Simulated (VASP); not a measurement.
# Si2SnB3 (P3m1) in VASP: a series of runs

The runs below take Si2SnB3 through single point, with PBE.

Program: VASP 6.6.1. These are calculated values, not measurements. Logs are shortened: lines on timing, memory, paths and dates and some standing lists are left out, and cuts for length are marked.

### 1 The cell of the first run

The structure is trigonal, space group P3m1 (No. 156). Conventional cell: a = 3.387 Å, b = 3.387 Å, c = 8.385 Å, α = 90.00°, β = 90.00°, γ = 120.00°. Si (site symmetry 3m) has 6 B at 2.06 to 2.39 Å within 2.7 Å. Within 2.6 Å of Si (site symmetry 3m) lie 3 B at 1.97 Å. Sn (site symmetry 3m) has 4 B at 2.76 to 3.73 Å and 6 Si at 2.89 to 3.50 Å and 6 Sn at 3.39 Å within 3.8 Å. Within 2.3 Å of B (site symmetry 3m) lie 1 B at 1.71 Å and 3 Si at 1.97 Å. B (site symmetry 3m) has 4 B at 1.71 to 2.09 Å and 3 Si at 2.39 Å within 2.4 Å. B (site symmetry 3m) has 3 Si at 2.06 Å and 3 B at 2.09 Å and 1 Sn at 2.76 Å within 2.8 Å.

The cell was generated, and may not be a known phase.

### 2 Single point, PBE

INCAR reads:

```
SYSTEM = Si2SnB3
  ALGO = Normal
  EDIFF = 1E-7
  ENCUT = 520
  GGA = PE
  ISIF = 2
  ISMEAR = 0
  LASPH = .True.
  LCHARG = .False.
  LREAL = .False.
  LWAVE = .False.
  NBANDS = 24
  NELM = 80
  PREC = Accurate
  SIGMA = 0.1
```

KPOINTS reads:

```
k-points
0
Gamma
  6 6 2
  0 0 0
```

POSCAR reads:

```
Si2SnB3
1.0
    3.3871585637      0.0000000000      0.0000000000
   -1.6935792818      2.9333653628      0.0000000000
    0.0000000000      0.0000000000      8.3854097658
Si Sn B
2 1 3
Direct
    0.6666666667      0.3333333333      0.8739976816
    0.6666666667      0.3333333333      0.2745245072
    0.3333333333      0.6666666667      0.6209566142
    0.0000000000      0.0000000000      0.2424836065
    0.0000000000      0.0000000000      0.0382482467
    0.3333333333      0.6666666667      0.9497903536
```

Potentials or basis: VASP PAW PBE potentials, release 64 (Si, Sn_d, B).

Command:

```sh
> cat potpaw_PBE.64/Si/POTCAR potpaw_PBE.64/Sn_d/POTCAR potpaw_PBE.64/B/POTCAR > POTCAR
> mpirun -np 1 vasp_std > vasp.out
```

OUTCAR:

```text
SYSTEM = Si2SnB3
   EDIFF = 1E-7
   ENCUT = 520
   GGA = PE
   ISIF = 2
   ISMEAR = 0
   LASPH = .True.
   LREAL = .False.
   NELM = 80
   PREC = Accurate

 ion  position               nearest neighbor table
   1  0.667  0.333  0.874-   6 2.06   6 2.06   6 2.06   5 2.39   5 2.39   5 2.39   3 2.89   3 2.89
                             3 2.89
   2  0.667  0.333  0.275-   4 1.97   4 1.97   4 1.97
   3  0.333  0.667  0.621-   6 2.76   1 2.89   1 2.89   1 2.89
   4  0.000  0.000  0.242-   5 1.71   2 1.97   2 1.97   2 1.97
   5  0.000  0.000  0.038-   4 1.71   6 2.09   6 2.09   6 2.09   1 2.39   1 2.39   1 2.39
   6  0.333  0.667  0.950-   1 2.06   1 2.06   1 2.06   5 2.09   5 2.09   5 2.09   3 2.76

  LATTYP: Found a hexagonal cell.
 ALAT       =     3.3871585637
 C/A-ratio  =     2.4756472448

  Lattice vectors:

 A1 = (   3.3871585637,   0.0000000000,   0.0000000000)
 A2 = (  -1.6935792818,   2.9333653628,   0.0000000000)
 A3 = (   0.0000000000,   0.0000000000,   8.3854097658)

Analysis of symmetry for initial positions (statically):
=====================================================================
 Subroutine PRICEL returns:
 Original cell was already a primitive cell.

 Routine SETGRP: Setting up the symmetry group for a
 hexagonal supercell.

 Subroutine GETGRP returns: Found  6 space group operations
 (whereof  6 operations were pure point group operations)
 out of a pool of 24 trial point group operations.

The static configuration has the point symmetry C_3v.

Analysis of symmetry for dynamics (positions and initial velocities):
=====================================================================
 Subroutine PRICEL returns:
 Original cell was already a primitive cell.

 Routine SETGRP: Setting up the symmetry group for a
 hexagonal supercell.

 Subroutine GETGRP returns: Found  6 space group operations
 (whereof  6 operations were pure point group operations)
 out of a pool of 24 trial point group operations.

The dynamic configuration has the point symmetry C_3v.

 Subroutine INISYM returns: Found  6 space group operations
 (whereof  6 operations are pure point group operations),
 and found     1 'primitive' translations

----------------------------------------------------------------------------------------

                                     Primitive cell

  volume of cell :      83.3155

  direct lattice vectors                    reciprocal lattice vectors
     3.387158564  0.000000000  0.000000000     0.295232709  0.170452684  0.000000000
    -1.693579282  2.933365363  0.000000000     0.000000000  0.340905369  0.000000000
     0.000000000  0.000000000  8.385409766     0.000000000  0.000000000  0.119254757

  length of vectors
     3.387158564  3.387158564  8.385409766     0.340905369  0.340905369  0.119254757

  position of ions in fractional coordinates (direct lattice)
     0.666666667  0.333333333  0.873997682
     0.666666667  0.333333333  0.274524507
     0.333333333  0.666666667  0.620956614
     0.000000000  0.000000000  0.242483607
     0.000000000  0.000000000  0.038248247
     0.333333333  0.666666667  0.949790354

  ion indices of the primitive-cell ions
   primitive index   ion index
                 1           1
                 2           2
                 3           3
                 4           4
                 5           5
                 6           6

----------------------------------------------------------------------------------------

 KPOINTS: k-points

Automatic generation of k-mesh.
 Grid dimensions read from file:
 generate k-points for:    6    6    2

 Generating k-lattice:

  Cartesian coordinates                     Fractional coordinates (reciprocal lattice)
     0.049205452  0.028408781  0.000000000     0.166666667  0.000000000  0.000000000
     0.000000000  0.056817561  0.000000000     0.000000000  0.166666667  0.000000000
     0.000000000  0.000000000  0.059627378     0.000000000  0.000000000  0.500000000

  Length of vectors
     0.056817561  0.056817561  0.059627378

  Shift w.r.t. Gamma in fractional coordinates (k-lattice)
     0.000000000  0.000000000  0.000000000

 Subroutine IBZKPT returns following result:
 ===========================================

 Found     14 irreducible k-points:

 Following reciprocal coordinates:
            Coordinates               Weight
  0.000000  0.000000  0.000000      1.000000
  0.166667  0.000000  0.000000      6.000000
  0.333333  0.000000  0.000000      6.000000
  0.500000  0.000000  0.000000      3.000000
  0.166667  0.166667  0.000000      6.000000
  0.333333  0.166667  0.000000     12.000000
  0.333333  0.333333  0.000000      2.000000
  0.000000  0.000000  0.500000      1.000000
  0.166667  0.000000  0.500000      6.000000
  0.333333  0.000000  0.500000      6.000000
  0.500000  0.000000  0.500000      3.000000
  0.166667  0.166667  0.500000      6.000000
  0.333333  0.166667  0.500000     12.000000
  0.333333  0.333333  0.500000      2.000000
   k-points           NKPTS =     14   k-points in BZ     NKDIM =     14   number of bands    NBANDS=     24
   number of dos      NEDOS =    301   number of ions     NIONS =      6
   total plane-waves  NPLWV =  50176
   dimension x,y,z NGX =    28 NGY =   28 NGZ =   64
   dimension x,y,z NGXF=    56 NGYF=   56 NGZF=  128
   ions per type =               2   1   3
   NGX,Y,Z   is equivalent  to a cutoff of  13.74, 13.74, 12.69 a.u.
   NGXF,Y,Z  is equivalent  to a cutoff of  27.49, 27.49, 25.38 a.u.
 SYSTEM =  Si2SnB3
   PREC   = accura    normal or accurate (medium, high low for compatibility)
   ISTART =      0    job   : 0-new  1-cont  2-samecut
   ICHARG =      2    charge: 1-file 2-atom 10-const
   ISPIN  =      1    spin polarized calculation?
   LNONCOLLINEAR =      F non collinear calculations
   LSORBIT =      F    spin-orbit coupling
   LASPH  =      T    aspherical Exc in radial PAW
   ENCUT  =  520.0 eV  38.22 Ry    6.18 a.u.   6.30  6.30 15.59*2*pi/ulx,y,z
   NELM   =     80;   NELMIN=  2; NELMDL= -5     # of ELM steps
   EDIFF  = 0.1E-06   stopping-criterion for ELM
   LREAL  =      F    real-space projection
   EDIFFG = 0.1E-05   stopping-criterion for IOM
   NSW    =      0    number of steps for IOM
   IBRION =     -1    ionic relax: 0-MD 1-quasi-New 2-CG
   NFREE  =      0    steps in history (QN), initial steepest desc. (CG)
   ISIF   =      2    stress and relaxation
   ISYM   =      2    0-nonsym 1-usesym 2-fastsym
   POTIM  = 0.5000    time-step for ionic-motion
   TEBEG  =    0.0;   TEEND  =   0.0 temperature during run
   PSTRESS=    0.0 pullay stress
   NELECT =      31.0000    total number of electrons
   NUPDOWN=      -1.0000    fix difference up-down
   EMIN   =  10.00;   EMAX   =-10.00  energy-range for DOS
   EFERMI =   0.00;   METHOD = LEGACY
   ISMEAR =     0;   SIGMA  =   0.10  broadening in eV -4-tet -1-fermi 0-gaus
   EFERMI_NEDOS =   21; number of points for ismear=-14 and -15
   IALGO  =     38    algorithm
   IMIX   =      4    mixing-type and parameters
     AMIX     =   0.40;   BMIX     =  1.00
     AMIX_MAG =   1.60;   BMIX_MAG =  1.00
  volume/ion in A,a.u.               =      13.89        93.71
  Fermi-wavevector in a.u.,A,eV,Ry     =   1.177480  2.225114 18.863910  1.386458
  Thomas-Fermi vector in A             =   2.313825
   LORBIT       =      0    0 simple, 1 ext, 2 COOP (PROOUT), +10 PAW based schemes
   GGA     = PE    functional components
   LHFCALC =     F    Hartree Fock is set to
   AEXX    =    0.0000 exact exchange contribution
   IVDW    =     0    specifies the selected vdW correction
   LEPSILON=     F    determine dielectric tensor
   LRPA    =     F    only Hartree local field effects (RPA)
 non-spin polarized calculation
 Gauss-broadening in eV      SIGMA  =   0.10
  energy-cutoff  :      520.00
  volume of cell :       83.32
 maximum number of plane-waves:      2264
 NGX is ok and might be reduce to    28

 number of electron      31.0000005 magnetization

 Free energy of the ion-electron system (eV)
  ---------------------------------------------------
  ext. energy  EPLUGINS =         0.00000000
  ---------------------------------------------------
  free energy    TOTEN  =       -31.50865488 eV

  energy without entropy =      -31.50083308  energy(sigma->0) =      -31.50474398

 E-fermi :   7.5046     XC(G=0): -10.6849

 val. band max:        7.3877147331   @ k =   0.1667   0.1667   0.5000
 cond. band min:       7.5532863334   @ k =   0.1667   0.0000   0.0000
 fundamental gap:      0.1655716003
 Fermi energy:         7.5045550557

 k-point     1 :       0.0000    0.0000    0.0000
  band No.  band energies     occupation
      1     -13.9549      2.00000
      2     -13.9155      2.00000
      3     -13.9155      2.00000
      4     -13.8575      2.00000
      5     -13.8575      2.00000
      6      -6.8450      2.00000
[... 16 lines left out ...]
     23      13.4224      0.00000
     24      13.6883      0.00000

 k-point     2 :       0.1667    0.0000    0.0000
  band No.  band energies     occupation
      1     -13.9439      2.00000
      2     -13.9121      2.00000
      3     -13.8822      2.00000
      4     -13.8767      2.00000
      5     -13.8614      2.00000
      6      -6.4224      2.00000
[... 16 lines left out ...]
     23      13.1493      0.00000
     24      13.9545      0.00000

 k-point     3 :       0.3333    0.0000    0.0000
  band No.  band energies     occupation
      1     -13.9604      2.00000
      2     -13.9151      2.00000
      3     -13.8710      2.00000
      4     -13.8671      2.00000
      5     -13.8129      2.00000
      6      -5.1694      2.00000
[... 16 lines left out ...]
     23      13.5753      0.00000
     24      15.0604      0.00000

 k-point     4 :       0.5000    0.0000    0.0000
  band No.  band energies     occupation
      1     -13.9719      2.00000
      2     -13.9334      2.00000
      3     -13.8752      2.00000
      4     -13.8423      2.00000
      5     -13.7784      2.00000
      6      -3.2731      2.00000
[... 16 lines left out ...]
     23      13.6909      0.00000
     24      15.8800      0.00000

 k-point     5 :       0.1667    0.1667    0.0000
  band No.  band energies     occupation
      1     -13.9207      2.00000
      2     -13.9161      2.00000
      3     -13.9008      2.00000
      4     -13.8722      2.00000
      5     -13.8294      2.00000
      6      -5.5842      2.00000
[... 16 lines left out ...]
     23      13.5880      0.00000
     24      13.8493      0.00000

 k-point     6 :       0.3333    0.1667    0.0000
  band No.  band energies     occupation
      1     -13.9345      2.00000
      2     -13.9217      2.00000
      3     -13.8851      2.00000
      4     -13.8601      2.00000
      5     -13.8008      2.00000
      6      -3.9428      2.00000
[... 16 lines left out ...]
     23      14.0070      0.00000
     24      14.5309      0.00000
[... 109 lines left out ...]
 k-point    11 :       0.5000    0.0000    0.5000
  band No.  band energies     occupation
      1     -13.9719      2.00000
      2     -13.9335      2.00000
      3     -13.8752      2.00000
      4     -13.8423      2.00000
      5     -13.7784      2.00000
      6      -3.2502      2.00000
[... 16 lines left out ...]
     23      12.7840      0.00000
     24      13.9844      0.00000

 k-point    12 :       0.1667    0.1667    0.5000
  band No.  band energies     occupation
      1     -13.9207      2.00000
      2     -13.9161      2.00000
      3     -13.9008      2.00000
      4     -13.8722      2.00000
      5     -13.8294      2.00000
      6      -5.5595      2.00000
[... 16 lines left out ...]
     23      13.5095      0.00000
     24      14.3030      0.00000

 k-point    13 :       0.3333    0.1667    0.5000
  band No.  band energies     occupation
      1     -13.9345      2.00000
      2     -13.9217      2.00000
      3     -13.8852      2.00000
      4     -13.8601      2.00000
      5     -13.8008      2.00000
      6      -3.9210      2.00000
[... 16 lines left out ...]
     23      13.8022      0.00000
     24      14.0556      0.00000

 k-point    14 :       0.3333    0.3333    0.5000
  band No.  band energies     occupation
      1     -13.9150      2.00000
      2     -13.9076      2.00000
      3     -13.8663      2.00000
      4     -13.8532      2.00000
      5     -13.8489      2.00000
      6      -2.0191      2.00000
[... 16 lines left out ...]
     23      13.4535      0.00000
     24      13.5742      0.00000

------------------------ aborting loop because EDIFF is reached ----------------------------------------

  FORCE on cell =-STRESS in cart. coord.  units (eV):
  Direction    XX          YY          ZZ          XY          YZ          ZX
  --------------------------------------------------------------------------------------
  -------------------------------------------------------------------------------------
  Total       -0.0769743     -0.0769743      0.1487194     -0.0000000      0.0000000      0.0000000
  in kB       -1.4802345     -1.4802345      2.8599099     -0.0000000      0.0000000      0.0000000
  external PRESSURE =      -0.0335197 kB  Pullay stress =       0.0000000 kB

 VOLUME and BASIS-vectors are now :
 -----------------------------------------------------------------------------
  energy-cutoff  :      520.00
  volume of cell :       83.32
      direct lattice vectors                 reciprocal lattice vectors
     3.387158564  0.000000000  0.000000000     0.295232709  0.170452684  0.000000000
    -1.693579282  2.933365363  0.000000000     0.000000000  0.340905369  0.000000000
     0.000000000  0.000000000  8.385409766     0.000000000  0.000000000  0.119254757

 POSITION                                       TOTAL-FORCE (eV/Angst)
 -----------------------------------------------------------------------------------
      1.69358      0.97779      7.32883        -0.000000      0.000000      0.007308
      1.69358      0.97779      2.30200        -0.000000      0.000000      0.003394
     -0.00000      1.95558      5.20698         0.000000     -0.000000     -0.016120
      0.00000      0.00000      2.03332        -0.000000      0.000000      0.018800
      0.00000      0.00000      0.32073        -0.000000      0.000000      0.002582
     -0.00000      1.95558      7.96438        -0.000000      0.000000     -0.015965
 -----------------------------------------------------------------------------------
    total drift:                                0.000000     -0.000000      0.000318

  FREE ENERGIE OF THE ION-ELECTRON SYSTEM (eV)
  ---------------------------------------------------
  free  energy   TOTEN  =       -31.5086548796 eV

  energy  without entropy=      -31.5008330785  energy(sigma->0) =      -31.50474398
```

Wall time 22 s (1 thread of AMD EPYC 9R45 (Zen 5), shared host); peak memory 0.18 GiB.

What came out:

| Item | Value |
| --- | --- |
| Free energy | -31.5087 eV |
| Pressure | 0.0 GPa |
| Largest force | 0.019 eV/Å |
| Band gap on the k mesh | zero (an odd number of electrons rules out a gap without spin polarisation) |

Forces in eV/Å, atoms in the order of the input:
```
Si   0.000  0.000  0.007
Si   0.000  0.000  0.003
Sn   0.000  0.000 -0.016
B    0.000  0.000  0.019
B    0.000  0.000  0.003
B    0.000  0.000 -0.016
```

Caveat: the k points lie up to 0.37 Å⁻¹ apart, too coarse for converged energies and pressures of a metal; spin-orbit coupling is left out, which moves the levels of the heavy elements; an odd number of electrons without spin polarisation forces a metal; a magnetic or distorted state may lie lower.

(Continued in part 2 of 2.)

The gap in the log of VASP goes by the Fermi energy; the results here count the filled bands.